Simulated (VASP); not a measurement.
# Cr (Fm-3m) in VASP: further runs

The runs below take Cr through single point, with RPBE.

Program: VASP 6.6.1. These are calculated values, not measurements. Logs are shortened: lines on timing, memory, paths and dates and some standing lists are left out, and cuts for length are marked.

## 1. The cell of the first run

Symmetry: Fm-3m, No. 225, cubic system. Conventional cell: a = 3.550 Å, b = 3.550 Å, c = 3.550 Å, α = 90.00°, β = 90.00°, γ = 90.00°. Within 3.3 Å of Cr (site symmetry m-3m) lie 12 Cr at 2.51 Å.

## 2. Single point, RPBE (volume scaled by 0.92)

File INCAR:

```
ALGO = Normal ; EDIFF = 1E-6
ENCUT = 520 ; GGA = RP
ISIF = 2 ; ISMEAR = -1
LASPH = True ; LCHARG = False
LREAL = False ; LWAVE = False
NBANDS = 12 ; NELM = 60
PREC = Accurate ; SIGMA = 0.1
```

File KPOINTS:

```
k-points
0
Gamma
  17 17 17
```

File POSCAR:

```
Cr
1.0
    0.0000000000      1.7751828969      1.7751828969
    1.7751828969      0.0000000000      1.7751828969
    1.7751828969      1.7751828969      0.0000000000
Cr
1
Direct
    0.0000000000      0.0000000000      0.0000000000
```

Potentials or basis: VASP PAW PBE potentials, release 64 (Cr_pv).

The run is started by

```
cat potpaw_PBE.64/Cr_pv/POTCAR > POTCAR
mpirun -np 1 vasp_std > vasp.out
```

OUTCAR:

```text
EDIFF = 1E-6
   ENCUT = 520
   GGA = RP
   ISIF = 2
   ISMEAR = -1
   LASPH = True
   LREAL = False
   NELM = 60
   PREC = Accurate

 ion  position               nearest neighbor table
   1  0.000  0.000  0.000-

  LATTYP: Found a face centered cubic cell.
 ALAT       =     3.5503657938

  Lattice vectors:

 A1 = (   0.0000000000,   1.7751828969,   1.7751828969)
 A2 = (   1.7751828969,   0.0000000000,   1.7751828969)
 A3 = (   1.7751828969,   1.7751828969,   0.0000000000)

Analysis of symmetry for initial positions (statically):
=====================================================================
 Subroutine PRICEL returns:
 Original cell was already a primitive cell.

 Routine SETGRP: Setting up the symmetry group for a
 face centered cubic supercell.

 Subroutine GETGRP returns: Found 48 space group operations
 (whereof 48 operations were pure point group operations)
 out of a pool of 48 trial point group operations.

The static configuration has the point symmetry O_h .

Analysis of symmetry for dynamics (positions and initial velocities):
=====================================================================
 Subroutine PRICEL returns:
 Original cell was already a primitive cell.

 Routine SETGRP: Setting up the symmetry group for a
 face centered cubic supercell.

 Subroutine GETGRP returns: Found 48 space group operations
 (whereof 48 operations were pure point group operations)
 out of a pool of 48 trial point group operations.

The dynamic configuration has the point symmetry O_h .

 Subroutine INISYM returns: Found 48 space group operations
 (whereof 48 operations are pure point group operations),
 and found     1 'primitive' translations

----------------------------------------------------------------------------------------

                                     Primitive cell

  volume of cell :      11.1882

  direct lattice vectors                    reciprocal lattice vectors
     0.000000000  1.775182897  1.775182897    -0.281661118  0.281661118  0.281661118
     1.775182897  0.000000000  1.775182897     0.281661118 -0.281661118  0.281661118
     1.775182897  1.775182897  0.000000000     0.281661118  0.281661118 -0.281661118

  length of vectors
     2.510487728  2.510487728  2.510487728     0.487851367  0.487851367  0.487851367

  position of ions in fractional coordinates (direct lattice)
     0.000000000  0.000000000  0.000000000

  ion indices of the primitive-cell ions
   primitive index   ion index
                 1           1

----------------------------------------------------------------------------------------

[... 74 lines left out ...]
   NFREE  =      0    steps in history (QN), initial steepest desc. (CG)
   ISIF   =      2    stress and relaxation
   ISYM   =      2    0-nonsym 1-usesym 2-fastsym
   POTIM  = 0.5000    time-step for ionic-motion
   TEBEG  =    0.0;   TEEND  =   0.0 temperature during run
   PSTRESS=    0.0 pullay stress
   NELECT =      12.0000    total number of electrons
   NUPDOWN=      -1.0000    fix difference up-down
   EMIN   =  10.00;   EMAX   =-10.00  energy-range for DOS
   EFERMI =   0.00;   METHOD = LEGACY
   ISMEAR =    -1;   SIGMA  =   0.10  broadening in eV -4-tet -1-fermi 0-gaus
   EFERMI_NEDOS =   21; number of points for ismear=-14 and -15
   IALGO  =     38    algorithm
   IMIX   =      4    mixing-type and parameters
     AMIX     =   0.40;   BMIX     =  1.00
     AMIX_MAG =   1.60;   BMIX_MAG =  1.00
  volume/ion in A,a.u.               =      11.19        75.50
  Fermi-wavevector in a.u.,A,eV,Ry     =   1.675774  3.166754 38.208137  2.808219
  Thomas-Fermi vector in A             =   2.760334
   LORBIT       =      0    0 simple, 1 ext, 2 COOP (PROOUT), +10 PAW based schemes
   GGA     = RP    functional components
   LHFCALC =     F    Hartree Fock is set to
   AEXX    =    0.0000 exact exchange contribution
   IVDW    =     0    specifies the selected vdW correction
   LEPSILON=     F    determine dielectric tensor
   LRPA    =     F    only Hartree local field effects (RPA)
 non-spin polarized calculation
  energy-cutoff  :      520.00
  volume of cell :       11.19
 maximum number of plane-waves:       312
   NGX =  9   NGY =  9   NGZ =  9

 number of electron      11.9999997 magnetization

 Free energy of the ion-electron system (eV)
  ---------------------------------------------------
  ext. energy  EPLUGINS =         0.00000000
  ---------------------------------------------------
  free energy    TOTEN  =        -8.57260088 eV

  energy without entropy =       -8.51844215  energy(sigma->0) =       -8.54552151

 E-fermi :  11.3009     XC(G=0): -13.7286

 val. band max:       11.3001346409   @ k =   0.1765   0.1176   0.0000
 cond. band min:      11.3030439797   @ k =  -0.4706   0.1765   0.0588
 fundamental gap:      0.0029093388
 Fermi energy:        11.3009035148

 k-point     1 :       0.0000    0.0000    0.0000
  band No.  band energies     occupation
      1     -31.0396      2.00000
      2     -31.0396      2.00000
      3     -31.0396      2.00000
      4       3.5782      2.00000
      5      10.8127      1.98495
      6      10.8127      1.98495
      7      10.8127      1.98495
      8      12.7397      0.00000
      9      12.7397      0.00000
     10      18.9268      0.00000
     11      31.4470      0.00000
     12      37.4692      0.00000
[... 331 lines left out ...]
 k-point    24 :      -0.1176    0.0588    0.0000
  band No.  band energies     occupation
      1     -31.2386      2.00000
      2     -31.0894      2.00000
      3     -31.0555      2.00000
      4       4.4797      2.00000
      5      10.3846      1.99979
      6      11.0895      1.78460
      7      11.0936      1.77653
      8      12.4415      0.00002
      9      12.7956      0.00000
     10      18.9264      0.00000
     11      31.4851      0.00000
     12      33.2795      0.00000

 [... further k-points ...]
[... 5 lines left out ...]
  --------------------------------------------------------------------------------------
  -------------------------------------------------------------------------------------
  Total        1.5024264      1.5024264      1.5024264     -0.0000000     -0.0000000      0.0000000
  in kB      215.1515445    215.1515445    215.1515445     -0.0000000     -0.0000000      0.0000000
  external PRESSURE =     215.1515445 kB  Pullay stress =       0.0000000 kB

 VOLUME and BASIS-vectors are now :
 -----------------------------------------------------------------------------
  energy-cutoff  :      520.00
  volume of cell :       11.19
      direct lattice vectors                 reciprocal lattice vectors
     0.000000000  1.775182897  1.775182897    -0.281661118  0.281661118  0.281661118
     1.775182897  0.000000000  1.775182897     0.281661118 -0.281661118  0.281661118
     1.775182897  1.775182897  0.000000000     0.281661118  0.281661118 -0.281661118

 POSITION                                       TOTAL-FORCE (eV/Angst)
 -----------------------------------------------------------------------------------
      0.00000      0.00000      0.00000         0.000000      0.000000      0.000000
 -----------------------------------------------------------------------------------
    total drift:                               -0.000000     -0.000000     -0.000000

  FREE ENERGIE OF THE ION-ELECTRON SYSTEM (eV)
  ---------------------------------------------------
  free  energy   TOTEN  =        -8.5726008757 eV

  energy  without entropy=       -8.5184421517  energy(sigma->0) =       -8.54552151
```

Wall time 20 s (1 thread of AMD EPYC 7R43 (Zen 3), shared host); peak memory 0.1 GiB.

What came out:

| Quantity | Value |
| --- | --- |
| Free energy | -8.5726 eV |
| Pressure | 21.5 GPa |
| Band gap on the k mesh | zero (band 6 reaches 14.00 eV, above the bottom of band 7 at 10.81 eV) |

Levels at points of the mesh, in eV from the Fermi level:
```tsv
k point	band 2	band 3	band 4	band 5	band 6	band 7	band 8	band 9	band 10	band 11
(0.00, 0.00, 0.00)	-42.34	-42.34	-7.72	-0.49	-0.49	-0.49	1.44	1.44	7.63	20.15
```

Caveat: the PAW data sets were made with another functional, which shifts forces and pressure a little; the run has no spin polarisation. Spin polarisation is off, so any magnetic state and its effect on volume and gap are missing.

## 3. Single point, RPBE (volume scaled by 0.96)

File INCAR:

```
SYSTEM = Cr
PREC = Accurate ; ENCUT = 520
EDIFF = 1E-6 ; ISMEAR = -1
SIGMA = 0.1 ; LREAL = .FALSE.
LASPH = .TRUE. ; NELM = 60
ALGO = Normal ; ISIF = 2
LWAVE = .FALSE. ; LCHARG = .TRUE.
GGA = RP ; LELF = .TRUE.
LVHAR = .TRUE. ; NBANDS = 12
```

File KPOINTS:

```
Automatic mesh
0
G
  17 17 17
  0 0 0
```

File POSCAR:

```
Cr
1.0
    0.0000000000      1.8005460793      1.8005460793
    1.8005460793      0.0000000000      1.8005460793
    1.8005460793      1.8005460793      0.0000000000
Cr
1
Direct
    0.0000000000      0.0000000000      0.0000000000
```

Potentials or basis: VASP PAW PBE potentials, release 64 (Cr_pv).

The run is started by

```
cat potpaw_PBE.64/Cr_pv/POTCAR > POTCAR
mpirun -np 1 vasp_std > vasp.out
```

OUTCAR:

```text
SYSTEM = Cr
   PREC = Accurate
   ENCUT = 520
   EDIFF = 1E-6
   ISMEAR = -1
   LREAL = .FALSE.
   LASPH = .TRUE.
   NELM = 60
   ISIF = 2
   GGA = RP

 ion  position               nearest neighbor table
   1  0.000  0.000  0.000-

  LATTYP: Found a face centered cubic cell.
 ALAT       =     3.6010921586

  Lattice vectors:

 A1 = (   0.0000000000,   1.8005460793,   1.8005460793)
 A2 = (   1.8005460793,   0.0000000000,   1.8005460793)
 A3 = (   1.8005460793,   1.8005460793,   0.0000000000)

Analysis of symmetry for initial positions (statically):
=====================================================================
 Subroutine PRICEL returns:
 Original cell was already a primitive cell.

 Routine SETGRP: Setting up the symmetry group for a
 face centered cubic supercell.

 Subroutine GETGRP returns: Found 48 space group operations
 (whereof 48 operations were pure point group operations)
 out of a pool of 48 trial point group operations.

The static configuration has the point symmetry O_h .

Analysis of symmetry for dynamics (positions and initial velocities):
=====================================================================
 Subroutine PRICEL returns:
 Original cell was already a primitive cell.

 Routine SETGRP: Setting up the symmetry group for a
 face centered cubic supercell.

 Subroutine GETGRP returns: Found 48 space group operations
 (whereof 48 operations were pure point group operations)
 out of a pool of 48 trial point group operations.

The dynamic configuration has the point symmetry O_h .

 Subroutine INISYM returns: Found 48 space group operations
 (whereof 48 operations are pure point group operations),
 and found     1 'primitive' translations

----------------------------------------------------------------------------------------

                                     Primitive cell

  volume of cell :      11.6746

  direct lattice vectors                    reciprocal lattice vectors
     0.000000000  1.800546079  1.800546079    -0.277693532  0.277693532  0.277693532
     1.800546079  0.000000000  1.800546079     0.277693532 -0.277693532  0.277693532
     1.800546079  1.800546079  0.000000000     0.277693532  0.277693532 -0.277693532

  length of vectors
     2.546356685  2.546356685  2.546356685     0.480979306  0.480979306  0.480979306

  position of ions in fractional coordinates (direct lattice)
     0.000000000  0.000000000  0.000000000

  ion indices of the primitive-cell ions
   primitive index   ion index
                 1           1

----------------------------------------------------------------------------------------

 KPOINTS: Automatic mesh

Automatic generation of k-mesh.
 Grid dimensions read from file:
 generate k-points for:   17   17   17

 Generating k-lattice:

  Cartesian coordinates                     Fractional coordinates (reciprocal lattice)
    -0.016334914  0.016334914  0.016334914     0.058823529  0.000000000  0.000000000
     0.016334914 -0.016334914  0.016334914     0.000000000  0.058823529  0.000000000
     0.016334914  0.016334914 -0.016334914     0.000000000  0.000000000  0.058823529

  Length of vectors
     0.028292900  0.028292900  0.028292900

  Shift w.r.t. Gamma in fractional coordinates (k-lattice)
     0.000000000  0.000000000  0.000000000

 Subroutine IBZKPT returns following result:
 ===========================================

 Found    165 irreducible k-points:

 Following reciprocal coordinates:
            Coordinates               Weight
  0.000000  0.000000  0.000000      1.000000
  0.058824  0.000000  0.000000      8.000000
  0.117647  0.000000  0.000000      8.000000
  0.176471  0.000000  0.000000      8.000000
  0.235294  0.000000  0.000000      8.000000
  0.294118  0.000000  0.000000      8.000000
[... 16 lines left out ...]
 -0.176471  0.058824  0.000000     24.000000
 -0.117647  0.058824  0.000000     24.000000
 [... further k-points ...]
   k-points           NKPTS =    165   k-points in BZ     NKDIM =    165   number of bands    NBANDS=     12
   number of dos      NEDOS =    301   number of ions     NIONS =      1
   total plane-waves  NPLWV =   8000
   dimension x,y,z NGX =    20 NGY =   20 NGZ =   20
   dimension x,y,z NGXF=    40 NGYF=   40 NGZF=   40
   ions per type =               1
   NGX,Y,Z   is equivalent  to a cutoff of  13.06, 13.06, 13.06 a.u.
   NGXF,Y,Z  is equivalent  to a cutoff of  26.12, 26.12, 26.12 a.u.
 SYSTEM =  Cr
   PREC   = accura    normal or accurate (medium, high low for compatibility)
   ISTART =      0    job   : 0-new  1-cont  2-samecut
   ICHARG =      2    charge: 1-file 2-atom 10-const
   ISPIN  =      1    spin polarized calculation?
   LNONCOLLINEAR =      F non collinear calculations
   LSORBIT =      F    spin-orbit coupling
   LASPH  =      T    aspherical Exc in radial PAW
   ENCUT  =  520.0 eV  38.22 Ry    6.18 a.u.   4.73  4.73  4.73*2*pi/ulx,y,z
   NELM   =     60;   NELMIN=  2; NELMDL= -5     # of ELM steps
   EDIFF  = 0.1E-05   stopping-criterion for ELM
   LREAL  =      F    real-space projection
   EDIFFG = 0.1E-04   stopping-criterion for IOM
   NSW    =      0    number of steps for IOM
   IBRION =     -1    ionic relax: 0-MD 1-quasi-New 2-CG
   NFREE  =      0    steps in history (QN), initial steepest desc. (CG)
   ISIF   =      2    stress and relaxation
   ISYM   =      2    0-nonsym 1-usesym 2-fastsym
   POTIM  = 0.5000    time-step for ionic-motion
   TEBEG  =    0.0;   TEEND  =   0.0 temperature during run
   PSTRESS=    0.0 pullay stress
   NELECT =      12.0000    total number of electrons
   NUPDOWN=      -1.0000    fix difference up-down
   EMIN   =  10.00;   EMAX   =-10.00  energy-range for DOS
   EFERMI =   0.00;   METHOD = LEGACY
   ISMEAR =    -1;   SIGMA  =   0.10  broadening in eV -4-tet -1-fermi 0-gaus
   EFERMI_NEDOS =   21; number of points for ismear=-14 and -15
   IALGO  =     38    algorithm
   IMIX   =      4    mixing-type and parameters
     AMIX     =   0.40;   BMIX     =  1.00
     AMIX_MAG =   1.60;   BMIX_MAG =  1.00
  volume/ion in A,a.u.               =      11.67        78.78
  Fermi-wavevector in a.u.,A,eV,Ry     =   1.652169  3.122146 37.139290  2.729661
  Thomas-Fermi vector in A             =   2.740823
   LORBIT       =      0    0 simple, 1 ext, 2 COOP (PROOUT), +10 PAW based schemes
   GGA     = RP    functional components
   LHFCALC =     F    Hartree Fock is set to
   AEXX    =    0.0000 exact exchange contribution
   IVDW    =     0    specifies the selected vdW correction
   LEPSILON=     F    determine dielectric tensor
   LRPA    =     F    only Hartree local field effects (RPA)
 non-spin polarized calculation
  energy-cutoff  :      520.00
  volume of cell :       11.67
 maximum number of plane-waves:       331
   NGX =  9   NGY =  9   NGZ =  9

 number of electron      12.0000009 magnetization

 Free energy of the ion-electron system (eV)
  ---------------------------------------------------
  ext. energy  EPLUGINS =         0.00000000
  ---------------------------------------------------
  free energy    TOTEN  =        -8.61915213 eV

  energy without entropy =       -8.56196601  energy(sigma->0) =       -8.59055907

 E-fermi :  10.7017     XC(G=0): -13.4805

 val. band max:       10.6986734697   @ k =  -0.1176   0.1176   0.0000
 cond. band min:      10.7065240470   @ k =   0.1765   0.1176   0.0000
 fundamental gap:      0.0078505773
 Fermi energy:        10.7017139453

 k-point     1 :       0.0000    0.0000    0.0000
  band No.  band energies     occupation
      1     -31.7218      2.00000
      2     -31.7218      2.00000
      3     -31.7218      2.00000
      4       3.1160      2.00000
      5      10.2474      1.97894
      6      10.2474      1.97894
      7      10.2474      1.97894
      8      12.0606      0.00000
      9      12.0606      0.00000
     10      18.2770      0.00000
     11      30.5735      0.00000
     12      36.3276      0.00000

 k-point     2 :       0.0588    0.0000    0.0000
  band No.  band energies     occupation
      1     -31.7529      2.00000
      2     -31.7257      2.00000
      3     -31.7257      2.00000
      4       3.2587      2.00000
      5      10.1783      1.98939
      6      10.2953      1.96624
      7      10.2953      1.96624
      8      12.0333      0.00000
      9      12.0333      0.00000
     10      18.2769      0.00000
     11      30.6313      0.00000
     12      35.0879      0.00000
[... 316 lines left out ...]
 k-point    24 :      -0.1176    0.0588    0.0000
  band No.  band energies     occupation
      1     -31.8947      2.00000
      2     -31.7653      2.00000
      3     -31.7358      2.00000
      4       3.9856      2.00000
      5       9.8447      1.99962
      6      10.5089      1.74612
      7      10.5117      1.73988
      8      11.7834      0.00004
      9      12.1144      0.00000
     10      18.2765      0.00000
     11      30.4487      0.00000
     12      32.2193      0.00000

 [... further k-points ...]
[... 5 lines left out ...]
  --------------------------------------------------------------------------------------
  -------------------------------------------------------------------------------------
  Total        0.6854446      0.6854446      0.6854446      0.0000000     -0.0000000      0.0000000
  in kB       94.0676300     94.0676300     94.0676300      0.0000000     -0.0000000      0.0000000
  external PRESSURE =      94.0676300 kB  Pullay stress =       0.0000000 kB

 VOLUME and BASIS-vectors are now :
 -----------------------------------------------------------------------------
  energy-cutoff  :      520.00
  volume of cell :       11.67
      direct lattice vectors                 reciprocal lattice vectors
     0.000000000  1.800546079  1.800546079    -0.277693532  0.277693532  0.277693532
     1.800546079  0.000000000  1.800546079     0.277693532 -0.277693532  0.277693532
     1.800546079  1.800546079  0.000000000     0.277693532  0.277693532 -0.277693532

 POSITION                                       TOTAL-FORCE (eV/Angst)
 -----------------------------------------------------------------------------------
      0.00000      0.00000      0.00000        -0.000000     -0.000000     -0.000000
 -----------------------------------------------------------------------------------
    total drift:                               -0.000000     -0.000000     -0.000000

  FREE ENERGIE OF THE ION-ELECTRON SYSTEM (eV)
  ---------------------------------------------------
  free  energy   TOTEN  =        -8.6191521322 eV

  energy  without entropy=       -8.5619660051  energy(sigma->0) =       -8.59055907
```

stdout:

```text
POSCAR found type information on POSCAR Cr
 POSCAR found :  1 types and       1 ions
 scaLAPACK will be used
 -----------------------------------------------------------------------------
|                                                                             |
|                                                                             |
|     You enforced a specific xc type in the INCAR file but a different       |
|     I HOPE YOU KNOW WHAT YOU ARE DOING!                                     |
|                                                                             |
 -----------------------------------------------------------------------------

 LDA part: xc-table for (Slater+PW92), standard interpolation
 POSCAR, INCAR and KPOINTS ok, starting setup
 FFT: planning ... GRIDC
 FFT: planning ... GRID_SOFT
 FFT: planning ... GRID
 WAVECAR not read
 entering main loop
```

It took 21 s on 1 thread of AMD EPYC 7R43 (Zen 3), shared host; peak memory 0.1 GiB.

Results:

| Property | Result |
| --- | --- |
| Free energy | -8.6192 eV |
| Pressure | 9.4 GPa |
| Band gap on the k mesh | zero (band 6 reaches 13.25 eV, above the bottom of band 7 at 10.25 eV) |

Caveat: the PAW data sets were made with another functional, which shifts forces and pressure a little; the run has no spin polarisation.
